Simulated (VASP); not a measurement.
# NaF (a cell with a defect) in VASP: settings compared, part 2 of 2

VASP 6.6.1. The steps go on from the part before.

**3. Relaxation of the atoms, PBEsol**

File INCAR:

```
SYSTEM = NaF
ALGO = Normal ; EDIFF = 1E-7
EDIFFG = -0.03 ; ENCUT = 520
GGA = PS ; GGA_COMPAT = .False.
IBRION = 2 ; ISIF = 2
ISMEAR = -1 ; ISYM = -1
KPAR = 1 ; LASPH = .True.
LCHARG = .False. ; LREAL = Auto
LWAVE = .False. ; NELM = 120
NELMIN = 4 ; NSW = 100
PREC = Accurate ; SIGMA = 0.05
```

File KPOINTS:

```
explicit points
1
Reciprocal
  0.25000000   0.25000000   0.25000000 1
```

File POSCAR:

```
NaF
1.0
    9.2600000000      0.0000000000      0.0000000000
    0.0000000000      9.2600000000      0.0000000000
    0.0000000000      0.0000000000      9.2600000000
F Na
31 31
Direct
    0.2477560000      0.9999220000      0.0021690000
    0.2510180000      0.9980470000      0.4989280000
    0.2505920000      0.4969540000      0.0011130000
    0.2462740000      0.5028420000      0.5022110000
    0.7480590000      0.9983650000      0.9948550000
    0.7502220000      0.0030800000      0.4996090000
    0.7502920000      0.5035360000      0.0006190000
    0.7445350000      0.5039230000      0.4994310000
    0.0058180000      0.2472940000      0.9986170000
    0.0009700000      0.2507640000      0.4998300000
    0.9997870000      0.7508610000      0.9992920000
    0.0026120000      0.7513290000      0.4977370000
    0.4967610000      0.2482200000      0.9967880000
    0.4987210000      0.2499610000      0.5030400000
    0.5003320000      0.7528740000      0.0052450000
    0.5003130000      0.7542340000      0.4985050000
    0.0008920000      0.0021600000      0.2518450000
    0.9977410000      0.9949520000      0.7477580000
    0.0017120000      0.5000770000      0.2497570000
    0.9987160000      0.4985990000      0.7473010000
    0.5012470000      0.9998700000      0.2525880000
    0.5011430000      0.9997160000      0.7540090000
    0.4999840000      0.5036740000      0.2492620000
    0.4993690000      0.4943750000      0.7498780000
    0.2466830000      0.2512840000      0.7475770000
    0.2477810000      0.7473450000      0.2533130000
    0.2486010000      0.7508420000      0.7463440000
    0.7519120000      0.2519230000      0.2483440000
    0.7519790000      0.2531130000      0.7539040000
    0.7495300000      0.7486480000      0.2496000000
    0.7505060000      0.7494060000      0.7535410000
    0.9991890000      0.9987950000      0.0019170000
    0.0002220000      0.9993280000      0.5025230000
    0.9972180000      0.4995400000      0.0008420000
    0.9997540000      0.4998970000      0.5007460000
    0.4993660000      0.0010670000      0.9996920000
    0.4987040000      0.9959310000      0.4999440000
    0.5068050000      0.4989600000      0.9961670000
    0.2544720000      0.2529300000      0.0011740000
    0.2443820000      0.2495540000      0.5048910000
    0.2462510000      0.7545560000      0.0045640000
    0.2478420000      0.7490720000      0.5018990000
    0.7498680000      0.2527230000      0.0003170000
    0.7479380000      0.2504240000      0.5026890000
    0.7467790000      0.7455560000      0.9995150000
    0.7518330000      0.7478970000      0.5000560000
    0.2468420000      0.0008520000      0.2487880000
    0.2470130000      0.0018710000      0.7487270000
    0.2495500000      0.4996850000      0.2538090000
    0.2509730000      0.4998240000      0.7512800000
    0.7533270000      0.9985110000      0.2497990000
    0.7514110000      0.0019660000      0.7494220000
    0.7501100000      0.4997530000      0.2498570000
    0.7540040000      0.4997650000      0.7482580000
    0.0006860000      0.2512690000      0.2500720000
    0.0029030000      0.2506730000      0.7498870000
    0.9987730000      0.7487970000      0.2515280000
    0.0016800000      0.7499070000      0.7480180000
    0.4961190000      0.2510710000      0.2516200000
    0.5039050000      0.2515240000      0.7488810000
    0.5003620000      0.7507990000      0.2499570000
    0.4998510000      0.7496890000      0.7532510000
```

Potentials or basis: VASP PAW PBE potentials, release 64 (F, Na_pv).

Run with:

```bash
cat potpaw_PBE.64/F/POTCAR potpaw_PBE.64/Na_pv/POTCAR > POTCAR
mpirun -np 4 vasp_std > vasp.out
```

OUTCAR:

```text
SYSTEM = NaF
   EDIFF = 1E-7
   EDIFFG = -0.03
   ENCUT = 520
   GGA = PS
   IBRION = 2
   ISIF = 2
   ISMEAR = -1
   ISYM = -1
   LASPH = .True.
   LREAL = Auto
   NELM = 120
   NELMIN = 4
   NSW = 100
   PREC = Accurate

 ion  position               nearest neighbor table
   1  0.248  1.000  0.002-  41 2.27  47 2.28  32 2.30  36 2.33  39 2.34  48 2.35
   2  0.251  0.998  0.499-  37 2.29  42 2.31  48 2.31  47 2.32  33 2.32  40 2.33
   3  0.251  0.497  0.001-  39 2.26  50 2.31  49 2.34  34 2.35
   4  0.246  0.503  0.502-  42 2.28  35 2.28  49 2.30  50 2.31  40 2.35
   5  0.748  0.998  0.995-  52 2.27  36 2.30  32 2.33  45 2.34
   6  0.750  0.003  0.500-  44 2.29  52 2.31  51 2.31  33 2.32  37 2.33
   7  0.750  0.504  0.001-  45 2.24  38 2.26  34 2.29  53 2.31  43 2.32  54 2.34
   8  0.745  0.504  0.499-  46 2.26  54 2.31  53 2.31  44 2.35
   9  0.006  0.247  0.999-  32 2.30  39 2.30  56 2.30  55 2.33  34 2.34
  10  0.001  0.251  0.500-  40 2.25  35 2.31  55 2.31  56 2.32  33 2.33  44 2.34
  11  1.000  0.751  0.999-  41 2.28  32 2.30  58 2.33  34 2.33  57 2.34  45 2.34
  12  0.003  0.751  0.498-  42 2.27  57 2.28  33 2.30  58 2.32  46 2.32  35 2.33
  13  0.497  0.248  0.997-  39 2.24  36 2.29  60 2.30  38 2.32  43 2.34
  14  0.499  0.250  0.503-  60 2.28  44 2.31  59 2.33
  15  0.500  0.753  0.005-  61 2.27  45 2.28  36 2.30  62 2.33
  16  0.500  0.754  0.499-  37 2.24  61 2.30  46 2.33  42 2.34
  17  0.001  0.002  0.252-  47 2.28  51 2.29  55 2.31  32 2.31  33 2.32  57 2.35
[... 31 lines left out ...]
  49  0.250  0.500  0.254-  26 2.29  19 2.30   4 2.30  23 2.32   3 2.34
  50  0.251  0.500  0.751-  24 2.30  25 2.30   4 2.31   3 2.31  27 2.32  20 2.34
  51  0.753  0.999  0.250-  17 2.29   6 2.31  30 2.31  21 2.33  28 2.35
  52  0.751  0.002  0.749-   5 2.27  18 2.28   6 2.31  22 2.32  29 2.33  31 2.34
  53  0.750  0.500  0.250-  28 2.30  30 2.30   7 2.31   8 2.31  23 2.32  19 2.33
  54  0.754  0.500  0.748-  20 2.27  29 2.28   8 2.31  31 2.31   7 2.34
  55  0.001  0.251  0.250-  28 2.30  19 2.30  17 2.31  10 2.31   9 2.33
  56  0.003  0.251  0.750-  25 2.26  20 2.30   9 2.30  10 2.32  29 2.32
  57  0.999  0.749  0.252-  12 2.28  19 2.30  26 2.31  30 2.31  11 2.34  17 2.35
  58  0.002  0.750  0.748-  18 2.27  27 2.29  12 2.32  31 2.33  11 2.33  20 2.33
  59  0.496  0.251  0.252-  21 2.33  14 2.33  23 2.34
  60  0.504  0.252  0.749-  24 2.25  14 2.28  13 2.30  29 2.30  22 2.33
  61  0.500  0.751  0.250-  15 2.27  23 2.29  16 2.30  21 2.31  30 2.31  26 2.34
  62  0.500  0.750  0.753-  22 2.32  31 2.32  27 2.33  15 2.33

IMPORTANT INFORMATION: All symmetrisations will be switched off!
NOSYMM: (Re-)initialisation of all symmetry stuff for point group C_1.

----------------------------------------------------------------------------------------

                                     Primitive cell

  volume of cell :     794.0228

  direct lattice vectors                    reciprocal lattice vectors
     9.260000000  0.000000000  0.000000000     0.107991361  0.000000000  0.000000000
     0.000000000  9.260000000  0.000000000     0.000000000  0.107991361  0.000000000
     0.000000000  0.000000000  9.260000000     0.000000000  0.000000000  0.107991361

  length of vectors
     9.260000000  9.260000000  9.260000000     0.107991361  0.107991361  0.107991361

  position of ions in fractional coordinates (direct lattice)
     0.247756000  0.999922000  0.002169000
     0.251018000  0.998047000  0.498928000
     0.250592000  0.496954000  0.001113000
     0.246274000  0.502842000  0.502211000
     0.748059000  0.998365000  0.994855000
     0.750222000  0.003080000  0.499609000
[... 54 lines left out ...]
     0.500362000  0.750799000  0.249957000
     0.499851000  0.749689000  0.753251000

  ion indices of the primitive-cell ions
   primitive index   ion index
                 1           1
                 2           2
                 3           3
                 4           4
                 5           5
[... 87 lines left out ...]
   EDIFF  = 0.1E-06   stopping-criterion for ELM
   LREAL  =      T    real-space projection
   EDIFFG = -.3E-01   stopping-criterion for IOM
   NSW    =    100    number of steps for IOM
   IBRION =      2    ionic relax: 0-MD 1-quasi-New 2-CG
   NFREE  =      1    steps in history (QN), initial steepest desc. (CG)
   ISIF   =      2    stress and relaxation
   ISYM   =     -1    0-nonsym 1-usesym 2-fastsym
   POTIM  = 0.5000    time-step for ionic-motion
   TEBEG  =    0.0;   TEEND  =   0.0 temperature during run
   PSTRESS=    0.0 pullay stress
   NELECT =     434.0000    total number of electrons
   NUPDOWN=      -1.0000    fix difference up-down
   EMIN   =  10.00;   EMAX   =-10.00  energy-range for DOS
   EFERMI =   0.00;   METHOD = LEGACY
   ISMEAR =    -1;   SIGMA  =   0.05  broadening in eV -4-tet -1-fermi 0-gaus
   EFERMI_NEDOS =   21; number of points for ismear=-14 and -15
   IALGO  =     38    algorithm
   IMIX   =      4    mixing-type and parameters
     AMIX     =   0.40;   BMIX     =  1.00
     AMIX_MAG =   1.60;   BMIX_MAG =  1.00
  volume/ion in A,a.u.               =      12.81        86.42
  Fermi-wavevector in a.u.,A,eV,Ry     =   1.338527  2.529449 24.376934  1.791654
  Thomas-Fermi vector in A             =   2.466990
   LORBIT       =      0    0 simple, 1 ext, 2 COOP (PROOUT), +10 PAW based schemes
   GGA     = PS    functional components
   LHFCALC =     F    Hartree Fock is set to
   AEXX    =    0.0000 exact exchange contribution
   IVDW    =     0    specifies the selected vdW correction
   LEPSILON=     F    determine dielectric tensor
   LRPA    =     F    only Hartree local field effects (RPA)
 conjugate gradient relaxation of ions
 non-spin polarized calculation
  energy-cutoff  :      520.00
  volume of cell :      794.02
 maximum number of plane-waves:     21404
 NGX is ok and might be reduce to    70

--------------------------------------- Ionic step        1  -------------------------------------------

 number of electron     433.9999960 magnetization

 Free energy of the ion-electron system (eV)
  ---------------------------------------------------
  ext. energy  EPLUGINS =         0.00000000
  ---------------------------------------------------
  free energy    TOTEN  =      -268.06170866 eV

  energy without entropy =     -268.06170866  energy(sigma->0) =     -268.06170866

 E-fermi :   0.2541     XC(G=0):  -9.1631

 val. band max:       -1.0228372698   @ k =   0.2500   0.2500   0.2500
 cond. band min:       1.9682378536   @ k =   0.2500   0.2500   0.2500
 fundamental gap:      2.9910751234
 Fermi energy:         0.2540722380

 k-point     1 :       0.2500    0.2500    0.2500
  band No.  band energies     occupation
      1     -22.9012      2.00000
      2     -22.8641      2.00000
      3     -22.8460      2.00000
      4     -22.8375      2.00000
      5     -22.7948      2.00000
      6     -22.7136      2.00000
[... 221 lines left out ...]
    228       7.3728      0.00000
    229       7.7590      0.00000
 [bands above 229 left out]

------------------------ aborting loop because EDIFF is reached ----------------------------------------

  FORCE on cell =-STRESS in cart. coord.  units (eV):
  Direction    XX          YY          ZZ          XY          YZ          ZX
  --------------------------------------------------------------------------------------
  -------------------------------------------------------------------------------------
  Total       -1.2787802     -1.0968423     -1.2720812     -0.2976229     -0.4220363     -0.4942704
  in kB       -2.5803198     -2.2132059     -2.5668025     -0.6005427     -0.8515839     -0.9973377
  external PRESSURE =      -2.4534427 kB  Pullay stress =       0.0000000 kB
[... 755 lines left out ...]
--------------------------------------- Ionic step        9  -------------------------------------------

 number of electron     433.9999778 magnetization

 Free energy of the ion-electron system (eV)
  ---------------------------------------------------
  ext. energy  EPLUGINS =         0.00000000
  ---------------------------------------------------
  free energy    TOTEN  =      -269.80717106 eV

  energy without entropy =     -269.80717106  energy(sigma->0) =     -269.80717106

 E-fermi :  -0.7967     XC(G=0):  -9.1365

 val. band max:       -2.0400513659   @ k =   0.2500   0.2500   0.2500
 cond. band min:       3.5898649089   @ k =   0.2500   0.2500   0.2500
 fundamental gap:      5.6299162748
 Fermi energy:        -0.7966678703

 k-point     1 :       0.2500    0.2500    0.2500
  band No.  band energies     occupation
      1     -22.1771      2.00000
      2     -22.1513      2.00000
      3     -22.1508      2.00000
      4     -22.0239      2.00000
      5     -22.0136      2.00000
      6     -22.0125      2.00000
[... 221 lines left out ...]
    228       7.4295      0.00000
    229       7.9090      0.00000
 [bands above 229 left out]

------------------------ aborting loop because EDIFF is reached ----------------------------------------

  FORCE on cell =-STRESS in cart. coord.  units (eV):
  Direction    XX          YY          ZZ          XY          YZ          ZX
  --------------------------------------------------------------------------------------
  -------------------------------------------------------------------------------------
  Total        1.6006160      1.5875782      1.5985579      0.1030169      0.0725437      0.0370240
  in kB        3.2297193      3.2034116      3.2255664      0.2078673      0.1463786      0.0747069
  external PRESSURE =       3.2195657 kB  Pullay stress =       0.0000000 kB
[... 77 lines left out ...]
  FREE ENERGIE OF THE ION-ELECTRON SYSTEM (eV)
  ---------------------------------------------------
  free  energy   TOTEN  =      -269.8071710609 eV

  energy  without entropy=     -269.8071710608  energy(sigma->0) =     -269.80717106

 reached required accuracy - stopping structural energy minimisation
```

It took 9.5 min on 4 MPI ranks of Intel Xeon 6975P-C (Granite Rapids), shared host; peak memory 0.34 GiB.

What came out:

```
Free energy                  : -269.8072 eV
Energy gained by relaxing    : 28.2 meV/atom
Ionic steps                  : 9
Pressure after relaxing      : 0.3 GPa
Largest force after relaxing : 0.027 eV/Å
Band gap on the k mesh       : 5.63 eV
```

Forces on the atoms (eV/Å):
```
F    0.008 -0.002  0.000
F    0.001  0.001 -0.004
F    0.001 -0.017  0.001
F    0.023 -0.003 -0.014
F   -0.002  0.001 -0.002
F    0.006 -0.006  0.002
F   -0.001  0.005  0.002
F    0.002  0.006  0.009
F   -0.005  0.007 -0.003
F    0.014  0.001 -0.003
F    0.008  0.001  0.000
F    0.009  0.010  0.001
F   -0.018  0.000  0.004
F    0.003  0.010 -0.008
F    0.014  0.007 -0.003
F   -0.002  0.000 -0.003
F    0.009 -0.001  0.008
F    0.001  0.004 -0.003
F    0.002  0.000  0.004
F   -0.001 -0.002  0.005
F   -0.002  0.001  0.002
F    0.001  0.001  0.010
F   -0.009 -0.006  0.016
F   -0.006  0.001  0.001
F   -0.003  0.003 -0.010
F   -0.002 -0.010 -0.009
F   -0.003 -0.003 -0.012
F   -0.013  0.001  0.001
F   -0.005 -0.001  0.006
F    0.004 -0.001  0.000
F    0.000 -0.002  0.004
Na   0.001  0.002  0.007
Na  -0.003 -0.006  0.011
Na  -0.010  0.005  0.003
Na   0.017  0.002  0.007
Na   0.009 -0.006 -0.007
Na  -0.002  0.017 -0.002
Na   0.000  0.002  0.018
Na  -0.008  0.002 -0.003
Na   0.016  0.002 -0.002
Na   0.006 -0.004  0.004
Na  -0.005 -0.002 -0.011
Na  -0.006 -0.002  0.000
Na  -0.006 -0.004 -0.006
Na   0.000  0.001  0.001
Na   0.003 -0.011 -0.005
Na  -0.004 -0.005 -0.001
Na   0.000  0.007 -0.007
Na   0.003 -0.006  0.000
Na  -0.001 -0.012 -0.008
Na  -0.012 -0.005  0.001
Na  -0.004  0.003  0.002
Na   0.000 -0.009  0.007
Na  -0.001 -0.005 -0.001
Na   0.000 -0.001  0.002
Na   0.002  0.004 -0.009
Na   0.003  0.005  0.004
Na  -0.003  0.006  0.003
Na  -0.007  0.004  0.001
Na  -0.011  0.007 -0.008
Na  -0.010 -0.005 -0.001
Na   0.000  0.006  0.000
```

Step by step:
```csv
step,energy change (eV),largest force (eV/Å),pressure (GPa)
1,0.0000,1.3227,-0.25
2,-0.9561,0.9200,-0.13
3,-1.6472,0.3403,0.29
4,-1.6484,0.3273,0.27
5,-1.7010,0.1697,0.28
6,-1.7269,0.1341,0.31
7,-1.7383,0.0712,0.32
8,-1.7435,0.0523,0.32
9,-1.7455,0.0271,0.32
```

Final structure:
```cif
data_structure
_symmetry_space_group_name_H-M 'P 1'
_symmetry_Int_Tables_number 1
_cell_length_a 9.2600
_cell_length_b 9.2600
_cell_length_c 9.2600
_cell_angle_alpha 90.000
_cell_angle_beta 90.000
_cell_angle_gamma 90.000
_cell_volume 794.02
loop_
_atom_site_label
_atom_site_type_symbol
_atom_site_fract_x
_atom_site_fract_y
_atom_site_fract_z
_atom_site_occupancy
F1 F 0.24870 0.00654 0.00696 1
F2 F 0.24724 0.00703 0.49489 1
F3 F 0.24799 0.49473 0.00750 1
F4 F 0.23459 0.49464 0.49540 1
F5 F 0.75088 0.00146 0.00149 1
F6 F 0.75154 0.00257 0.49887 1
F7 F 0.75249 0.49887 0.00199 1
F8 F 0.76477 0.49885 0.49834 1
F9 F 0.00678 0.24894 0.00660 1
F10 F 0.00599 0.24787 0.49453 1
F11 F 0.00090 0.75092 0.00155 1
F12 F 0.00111 0.75211 0.49900 1
F13 F 0.49504 0.24797 0.00716 1
F14 F 0.49345 0.23580 0.49478 1
F15 F 0.49814 0.75226 0.00262 1
F16 F 0.49824 0.76565 0.49922 1
F17 F 0.00582 0.00643 0.24907 1
F18 F 0.00114 0.00105 0.75119 1
F19 F 0.00698 0.49421 0.24793 1
F20 F 0.00196 0.49874 0.75227 1
F21 F 0.49390 0.00733 0.24824 1
F22 F 0.49863 0.00197 0.75250 1
F23 F 0.49437 0.49468 0.23568 1
F24 F 0.49888 0.49854 0.76577 1
F25 F 0.24921 0.24892 0.75084 1
F26 F 0.24872 0.75045 0.25017 1
F27 F 0.24919 0.75082 0.75175 1
F28 F 0.75016 0.24947 0.24923 1
F29 F 0.75105 0.24934 0.75077 1
F30 F 0.75034 0.75118 0.24936 1
F31 F 0.75048 0.75087 0.75081 1
Na1 Na 0.99928 0.99936 0.99946 1
Na2 Na 0.99900 0.99964 0.50055 1
Na3 Na 0.99994 0.50049 0.99952 1
Na4 Na 0.99905 0.50075 0.50068 1
Na5 Na 0.50033 0.99972 0.00006 1
Na6 Na 0.50030 0.00006 0.50121 1
Na7 Na 0.50087 0.50087 0.00005 1
Na8 Na 0.25226 0.25176 0.98262 1
Na9 Na 0.25476 0.25601 0.51785 1
Na10 Na 0.25079 0.74842 0.99877 1
Na11 Na 0.25585 0.74288 0.50316 1
Na12 Na 0.74853 0.25146 0.99810 1
Na13 Na 0.74234 0.25665 0.50241 1
Na14 Na 0.74839 0.74883 0.99914 1
Na15 Na 0.74301 0.74413 0.50123 1
Na16 Na 0.25129 0.98227 0.25224 1
Na17 Na 0.25111 0.99783 0.74887 1
Na18 Na 0.25592 0.51753 0.25679 1
Na19 Na 0.25629 0.50242 0.74346 1
Na20 Na 0.74827 0.99850 0.25135 1
Na21 Na 0.74865 0.99904 0.74877 1
Na22 Na 0.74251 0.50266 0.25592 1
Na23 Na 0.74360 0.50117 0.74351 1
Na24 Na 0.98185 0.25173 0.25169 1
Na25 Na 0.99802 0.25106 0.74872 1
Na26 Na 0.99756 0.74794 0.25141 1
Na27 Na 0.99889 0.74838 0.74879 1
Na28 Na 0.51727 0.25612 0.25637 1
Na29 Na 0.50249 0.25597 0.74315 1
Na30 Na 0.50208 0.74316 0.25673 1
Na31 Na 0.50078 0.74337 0.74405 1
```

Caveat: the PAW data sets were made with another functional, which shifts forces and pressure a little.
